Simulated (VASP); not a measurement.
# FeO (Fm-3m) in VASP: single point with PBE

Aim: the single point of FeO with PBE.

Program: VASP 6.6.1. These are calculated values, not measurements. Logs are shortened: lines on timing, memory, paths and dates and some standing lists are left out, and cuts for length are marked.

### 1 The cell of the first run

Symmetry: Fm-3m, No. 225, cubic system. The conventional cell has a = 4.326 Å, b = 4.326 Å, c = 4.326 Å, α = 90.00°, β = 90.00°, γ = 90.00°. Fe (site symmetry m-3m) has 6 O at 2.16 Å within 2.9 Å. O (site symmetry m-3m) has 6 Fe at 2.16 Å within 2.9 Å.

### 2 Single point, PBE, collinear spin, ferromagnetic start

Contents of INCAR:

```
SYSTEM = FeO
PREC = Accurate
ENCUT = 520
EDIFF = 1E-6
ISMEAR = -1
SIGMA = 0.03
LREAL = .FALSE.
LASPH = .TRUE.
NELM = 150
ALGO = Normal
ISIF = 2
LWAVE = .FALSE.
LCHARG = .TRUE.
ISPIN = 2
MAGMOM = 4 4 0 0
LORBIT = 11
LMAXMIX = 4
GGA = PE
LELF = .TRUE.
LVHAR = .TRUE.
NBANDS = 26
ISYM = 0
```

Contents of KPOINTS:

```
Automatic mesh
0
G
  9 6 8
  0 0 0
```

Contents of POSCAR:

```
FeO
1.0
    0.0000000000     -2.1630000000     -2.1630000000
   -4.3260000000     -2.1630000000     -2.1630000000
    0.0000000000      2.1630000000     -2.1630000000
Fe O
2 2
Direct
    0.0000000000      0.0000000000      0.0000000000
    0.0000000000      0.5000000000      0.5000000000
    0.5000000000      0.0000000000      0.5000000000
    0.5000000000      0.5000000000      0.0000000000
```

Potentials or basis: VASP PAW PBE potentials, release 64 (Fe, O).

On the command line:

```console
$ cat potpaw_PBE.64/Fe/POTCAR potpaw_PBE.64/O/POTCAR > POTCAR
$ mpirun -np 1 vasp_std > vasp.out
```

OUTCAR:

```text
SYSTEM = FeO
   PREC = Accurate
   ENCUT = 520
   EDIFF = 1E-6
   ISMEAR = -1
   LREAL = .FALSE.
   LASPH = .TRUE.
   NELM = 150
   ISIF = 2
   ISPIN = 2
   LORBIT = 11
   GGA = PE
   ISYM = 0

 ion  position               nearest neighbor table
   1  0.000  0.000  0.000-   3 2.16   3 2.16   4 2.16   3 2.16   4 2.16   3 2.16   2 3.06   2 3.06
                             2 3.06   2 3.06   2 3.06   2 3.06   2 3.06   2 3.06
   2  0.000  0.500  0.500-   4 2.16   4 2.16   3 2.16   3 2.16   4 2.16   4 2.16   1 3.06   1 3.06
                             1 3.06   1 3.06   1 3.06   1 3.06   1 3.06   1 3.06
   3  0.500  0.000  0.500-   1 2.16   1 2.16   2 2.16   1 2.16   2 2.16   1 2.16
   4  0.500  0.500  0.000-   2 2.16   2 2.16   1 2.16   1 2.16   2 2.16   2 2.16

IMPORTANT INFORMATION: All symmetrisations will be switched off!
NOSYMM: (Re-)initialisation of all symmetry stuff for point group C_1.

----------------------------------------------------------------------------------------

                                     Primitive cell

  volume of cell :      40.4790

  direct lattice vectors                    reciprocal lattice vectors
     0.000000000 -2.163000000 -2.163000000     0.231160425 -0.231160425 -0.231160425
    -4.326000000 -2.163000000 -2.163000000    -0.231160425  0.000000000  0.000000000
     0.000000000  2.163000000 -2.163000000     0.000000000  0.231160425 -0.231160425

  length of vectors
     3.058943935  5.298246314  3.058943935     0.400381601  0.231160425  0.326910209

  position of ions in fractional coordinates (direct lattice)
     0.000000000  0.000000000  0.000000000
     0.000000000  0.500000000  0.500000000
     0.500000000  0.000000000  0.500000000
     0.500000000  0.500000000  0.000000000

  ion indices of the primitive-cell ions
   primitive index   ion index
                 1           1
                 2           2
                 3           3
                 4           4

----------------------------------------------------------------------------------------

 KPOINTS: Automatic mesh

Automatic generation of k-mesh.
 Grid dimensions read from file:
 generate k-points for:    9    6    8

 Generating k-lattice:

  Cartesian coordinates                     Fractional coordinates (reciprocal lattice)
     0.025684492 -0.025684492 -0.025684492     0.111111111  0.000000000  0.000000000
    -0.038526738  0.000000000  0.000000000     0.000000000  0.166666667  0.000000000
     0.000000000  0.028895053 -0.028895053     0.000000000  0.000000000  0.125000000

  Length of vectors
     0.044486845  0.038526738  0.040863776

  Shift w.r.t. Gamma in fractional coordinates (k-lattice)
     0.000000000  0.000000000  0.000000000

 -----------------------------------------------------------------------------
|                                                                             |
|           W    W    AA    RRRRR   N    N  II  N    N   GGGG   !!!           |
|           W    W   A  A   R    R  NN   N  II  NN   N  G    G  !!!           |
|           W    W  A    A  R    R  N N  N  II  N N  N  G       !!!           |
|           W WW W  AAAAAA  RRRRR   N  N N  II  N  N N  G  GGG   !            |
|           WW  WW  A    A  R   R   N   NN  II  N   NN  G    G                |
|           W    W  A    A  R    R  N    N  II  N    N   GGGG   !!!           |
|                                                                             |
|     Your reciprocal lattice and k-lattice belong to different lattice       |
|     classes:                                                                |
|                                                                             |
|        The reciprocal lattice is simple tetragonal,                         |
|        whereas your k-lattice is base centered orthorhombic.                |
|                                                                             |
|     Results are often still useful ...                                      |
|                                                                             |
 -----------------------------------------------------------------------------

 WARNING: IBZKPT: internal override: KBLOWUP is changed to .FALSE.
      ... skipping the blow-up phase ...

 Subroutine IBZKPT returns following result:
 ===========================================

 Found    218 irreducible k-points:

 Following reciprocal coordinates:
            Coordinates               Weight
  0.000000  0.000000  0.000000      1.000000
  0.111111  0.000000  0.000000      2.000000
  0.222222  0.000000  0.000000      2.000000
  0.333333  0.000000  0.000000      2.000000
  0.444444  0.000000  0.000000      2.000000
  0.000000  0.166667  0.000000      2.000000
[... 16 lines left out ...]
 -0.111111  0.333333  0.000000      2.000000
  0.000000  0.500000  0.000000      1.000000
 [... further k-points ...]
   k-points           NKPTS =    218   k-points in BZ     NKDIM =    218   number of bands    NBANDS=     26
   number of dos      NEDOS =    301   number of ions     NIONS =      4
   total plane-waves  NPLWV =  23040
   dimension x,y,z NGX =    24 NGY =   40 NGZ =   24
   dimension x,y,z NGXF=    48 NGYF=   80 NGZF=   48
   ions per type =               2   2
   NGX,Y,Z   is equivalent  to a cutoff of  13.04, 12.55, 13.04 a.u.
   NGXF,Y,Z  is equivalent  to a cutoff of  26.09, 25.10, 26.09 a.u.
 SYSTEM =  FeO
   PREC   = accura    normal or accurate (medium, high low for compatibility)
   ISTART =      0    job   : 0-new  1-cont  2-samecut
   ICHARG =      2    charge: 1-file 2-atom 10-const
   ISPIN  =      2    spin polarized calculation?
   LNONCOLLINEAR =      F non collinear calculations
   LSORBIT =      F    spin-orbit coupling
   LASPH  =      T    aspherical Exc in radial PAW
   ENCUT  =  520.0 eV  38.22 Ry    6.18 a.u.   5.69  9.85  5.69*2*pi/ulx,y,z
   NELM   =    150;   NELMIN=  2; NELMDL= -5     # of ELM steps
   EDIFF  = 0.1E-05   stopping-criterion for ELM
   LREAL  =      F    real-space projection
   EDIFFG = 0.1E-04   stopping-criterion for IOM
   NSW    =      0    number of steps for IOM
   IBRION =     -1    ionic relax: 0-MD 1-quasi-New 2-CG
   NFREE  =      0    steps in history (QN), initial steepest desc. (CG)
   ISIF   =      2    stress and relaxation
   ISYM   =      0    0-nonsym 1-usesym 2-fastsym
   POTIM  = 0.5000    time-step for ionic-motion
   TEBEG  =    0.0;   TEEND  =   0.0 temperature during run
   PSTRESS=    0.0 pullay stress
   NELECT =      28.0000    total number of electrons
   NUPDOWN=      -1.0000    fix difference up-down
   EMIN   =  10.00;   EMAX   =-10.00  energy-range for DOS
   EFERMI =   0.00;   METHOD = LEGACY
   ISMEAR =    -1;   SIGMA  =   0.03  broadening in eV -4-tet -1-fermi 0-gaus
   EFERMI_NEDOS =   21; number of points for ismear=-14 and -15
   IALGO  =     38    algorithm
   IMIX   =      4    mixing-type and parameters
     AMIX     =   0.40;   BMIX     =  1.00
     AMIX_MAG =   1.60;   BMIX_MAG =  1.00
  volume/ion in A,a.u.               =      10.12        68.29
  Fermi-wavevector in a.u.,A,eV,Ry     =   1.447830  2.736003 28.520703  2.096213
  Thomas-Fermi vector in A             =   2.565740
   LORBIT       =     11    0 simple, 1 ext, 2 COOP (PROOUT), +10 PAW based schemes
   GGA     = PE    functional components
   LHFCALC =     F    Hartree Fock is set to
   AEXX    =    0.0000 exact exchange contribution
   IVDW    =     0    specifies the selected vdW correction
   LEPSILON=     F    determine dielectric tensor
   LRPA    =     F    only Hartree local field effects (RPA)
 spin polarized calculation
  energy-cutoff  :      520.00
  volume of cell :       40.48
 maximum number of plane-waves:      1120
   NGX = 11   NGY = 19   NGZ = 11

 number of electron      27.9999995 magnetization       8.0005778

 Free energy of the ion-electron system (eV)
  ---------------------------------------------------
  ext. energy  EPLUGINS =         0.00000000
  ---------------------------------------------------
  free energy    TOTEN  =       -29.86172225 eV

  energy without entropy =      -29.85257269  energy(sigma->0) =      -29.85714747

 E-fermi :   6.0879     XC(G=0): -12.1056

 val. band max:        6.0840077668   @ k =   0.2222   0.1667   0.1250
 cond. band min:       6.0882314654   @ k =  -0.3333   0.3333   0.2500
 fundamental gap:      0.0042236986
 Fermi energy:         6.0878801491

 spin component 1

 k-point     1 :       0.0000    0.0000    0.0000
  band No.  band energies     occupation
      1     -14.5486      1.00000
      2     -13.4339      1.00000
      3      -1.1886      1.00000
      4       1.1802      1.00000
      5       1.1804      1.00000
      6       1.3520      1.00000
[... 18 lines left out ...]
     25      21.5164      0.00000
     26      23.0337      0.00000

 k-point     2 :       0.1111    0.0000    0.0000
  band No.  band energies     occupation
      1     -14.4306      1.00000
      2     -13.4325      1.00000
      3      -1.2166      1.00000
      4       0.4031      1.00000
      5       0.8057      1.00000
      6       1.1534      1.00000
[... 18 lines left out ...]
     25      21.1072      0.00000
     26      22.6047      0.00000

 k-point     3 :       0.2222    0.0000    0.0000
  band No.  band energies     occupation
      1     -14.1161      1.00000
      2     -13.4262      1.00000
      3      -1.4459      1.00000
      4      -0.3689      1.00000
      5      -0.3456      1.00000
      6       0.2279      1.00000
[... 572 lines left out ...]
 k-point    23 :      -0.1111    0.3333    0.0000
  band No.  band energies     occupation
      1     -13.9648      1.00000
      2     -13.7760      1.00000
      3      -1.3200      1.00000
      4      -0.9661      1.00000
      5       0.5538      1.00000
      6       0.6728      1.00000
[... 18 lines left out ...]
     25      20.3808      0.00000
     26      20.6205      0.00000

 k-point    24 :       0.0000    0.5000    0.0000
  band No.  band energies     occupation
      1     -13.9247      1.00000
      2     -13.9246      1.00000
      3      -1.0967      1.00000
      4      -1.0965      1.00000
      5       1.1745      1.00000
      6       1.1746      1.00000
[... 18 lines left out ...]
     25      20.7104      0.00000
     26      20.7109      0.00000

 [... further k-points ...]

 spin component 2

 k-point     1 :       0.0000    0.0000    0.0000
  band No.  band energies     occupation
      1     -14.0195      1.00000
      2     -12.8465      1.00000
      3      -0.7137      1.00000
      4       1.7208      1.00000
      5       1.7215      1.00000
      6       2.8800      1.00000
[... 18 lines left out ...]
     25      21.6407      0.00000
     26      23.9121      0.00000

 k-point     2 :       0.1111    0.0000    0.0000
  band No.  band energies     occupation
      1     -13.8999      1.00000
      2     -12.8503      1.00000
      3      -0.6661      1.00000
      4       1.2392      1.00000
      5       1.6193      1.00000
      6       1.9883      1.00000
[... 18 lines left out ...]
     25      22.0767      0.00000
     26      23.5425      0.00000

 k-point     3 :       0.2222    0.0000    0.0000
  band No.  band energies     occupation
      1     -13.5811      1.00000
      2     -12.8566      1.00000
      3      -0.7614      1.00000
      4       0.4365      1.00000
      5       0.6372      1.00000
      6       1.3879      1.00000
[... 572 lines left out ...]
 k-point    23 :      -0.1111    0.3333    0.0000
  band No.  band energies     occupation
      1     -13.4230      1.00000
      2     -13.2251      1.00000
      3      -0.4318      1.00000
      4      -0.0059      1.00000
      5       1.5958      1.00000
      6       1.7922      1.00000
[... 18 lines left out ...]
     25      21.3050      0.00000
     26      21.5579      0.00000

 k-point    24 :       0.0000    0.5000    0.0000
  band No.  band energies     occupation
      1     -13.3787      1.00000
      2     -13.3786      1.00000
      3      -0.1255      1.00000
      4      -0.1254      1.00000
      5       2.0433      1.00000
      6       2.0433      1.00000
[... 18 lines left out ...]
     25      21.6396      0.00000
     26      21.6414      0.00000

 [... further k-points ...]

------------------------ aborting loop because EDIFF is reached ----------------------------------------

  FORCE on cell =-STRESS in cart. coord.  units (eV):
  Direction    XX          YY          ZZ          XY          YZ          ZX
  --------------------------------------------------------------------------------------
  -------------------------------------------------------------------------------------
  Total       -0.5670273     -0.5185939     -0.5192211     -0.0055528      0.0445985     -0.0056177
  in kB      -22.4432097    -20.5261948    -20.5510199     -0.2197839      1.7652308     -0.2223519
  external PRESSURE =     -21.1734748 kB  Pullay stress =       0.0000000 kB

 VOLUME and BASIS-vectors are now :
 -----------------------------------------------------------------------------
  energy-cutoff  :      520.00
  volume of cell :       40.48
      direct lattice vectors                 reciprocal lattice vectors
     0.000000000 -2.163000000 -2.163000000     0.231160425 -0.231160425 -0.231160425
    -4.326000000 -2.163000000 -2.163000000    -0.231160425  0.000000000  0.000000000
     0.000000000  2.163000000 -2.163000000     0.000000000  0.231160425 -0.231160425

 POSITION                                       TOTAL-FORCE (eV/Angst)
 -----------------------------------------------------------------------------------
      0.00000      0.00000      0.00000        -0.000000     -0.000000     -0.000000
     -2.16300      0.00000     -2.16300         0.000000     -0.000000     -0.000000
      0.00000      0.00000     -2.16300        -0.000001      0.000001     -0.000000
     -2.16300     -2.16300     -2.16300         0.000001     -0.000000      0.000000
 -----------------------------------------------------------------------------------
    total drift:                               -0.000000      0.000000      0.000001

  FREE ENERGIE OF THE ION-ELECTRON SYSTEM (eV)
  ---------------------------------------------------
  free  energy   TOTEN  =       -29.8617222533 eV

  energy  without entropy=      -29.8525726888  energy(sigma->0) =      -29.85714747

 total charge

# of ion       s       p       d       tot
------------------------------------------
    1        0.285   0.351   6.078   6.714
    2        0.285   0.351   6.079   6.715
    3        1.556   3.432   0.000   4.988
    4        1.556   3.432   0.000   4.988
--------------------------------------------------
tot          3.682   7.566  12.157  23.405

 magnetization (x)

# of ion       s       p       d       tot
------------------------------------------
    1        0.027   0.021   3.573   3.621
    2        0.027   0.021   3.572   3.620
    3        0.030   0.270   0.000   0.300
    4        0.030   0.270   0.000   0.300
--------------------------------------------------
tot          0.113   0.582   7.145   7.840
```

Run time: 2.6 min. Hardware: 1 thread of Intel Xeon 6975P-C (Granite Rapids), shared host; peak memory 0.42 GiB.

What came out:

| Quantity | Value |
| --- | --- |
| Free energy | -29.8617 eV |
| Pressure | -2.1 GPa |
| Band gap on the k mesh | zero (filled and empty bands overlap) |
| Net moment | 8.00 μB per cell |
| Site moments | Fe +3.62; O +0.30 μB |
| Valence electrons inside the program's atomic spheres | Fe 6.71; O 4.99 |

Levels at points of the mesh, in eV from the Fermi level:
Spin up:
```
           k point  band 16  band 17  band 18  band 19  band 20  band 21
(0.00, 0.00, 0.00)    -2.84    -2.82    -2.81     0.03     5.21     8.67
(0.00, 0.50, 0.00)    -2.64    -2.26    -2.26     3.89     3.89    11.73
(0.00, 0.00, 0.50)    -2.41    -0.46    -0.46     5.39     5.39     9.40
(0.00, 0.50, 0.50)    -0.38    -0.37    -0.37     4.06     4.06     8.37
```
Spin down:
| k point | band 8 | band 9 | band 10 | band 11 | band 12 | band 13 |
| --- | --- | --- | --- | --- | --- | --- |
| (0.00, 0.00, 0.00) | -3.21 | -2.07 | -0.73 | -0.72 | -0.71 | 0.19 |
| (0.00, 0.50, 0.00) | -4.04 | -1.43 | -1.43 | 0.41 | 0.41 | 0.42 |
| (0.00, 0.00, 0.50) | -4.95 | 0.07 | 0.07 | 0.29 | 0.29 | 0.41 |
| (0.00, 0.50, 0.50) | -5.08 | 0.38 | 0.38 | 0.39 | 0.39 | 0.58 |

Caveat: semilocal functionals often make such compounds metallic where correlation or magnetic order opens a gap, which also shifts bond lengths; the run started ferromagnetic, and an antiferromagnetic order may lie lower in energy.
